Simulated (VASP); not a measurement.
A run of VASP 6.6.1:

The input INCAR:

```
SYSTEM = InSb
  PREC = Accurate
  ENCUT = 500
  EDIFF = 1E-6
  ISMEAR = 0
  SIGMA = 0.15
  LREAL = .False.
  LASPH = .True.
  NELM = 120
  ALGO = Normal
  ISIF = 2
  LWAVE = .False.
  LCHARG = .False.
  GGA = PE
  NBANDS = 26
  GGA_COMPAT = .False.
```

The input KPOINTS:

```
Automatic mesh
0
Gamma
  10 10 8
  0 0 0
```

The input POSCAR:

```
InSb
1.0
    0.0000000000     -3.0751837968     -3.0751837968
    0.0000000000      3.0751837968     -3.0751837968
    6.1503675936      0.0000000000      0.0000000000
In Sb
2 2
Direct
    0.5000000000      0.5000000000      0.5000000000
    0.0000000000      1.0000000000      0.0000000000
    0.5000000000      0.5000000000      0.0000000000
    0.0000000000      0.0000000000      0.5000000000
```

Potentials or basis: VASP PAW PBE potentials, release 64 (In_d, Sb).

Run with:

```console
$ cat potpaw_PBE.64/In_d/POTCAR potpaw_PBE.64/Sb/POTCAR > POTCAR
$ mpirun -np 1 vasp_std > vasp.out
```

Hardware: 1 thread of Oxide Virtual Turin-like Processor (shared host).

**Question.** Estimate the wall time of this run.

**Answer.** Run time: 2.1 min on 1 thread of Oxide Virtual Turin-like Processor (shared host), peak memory 0.37 GiB. Counts: scf iterations 12, k points 105.
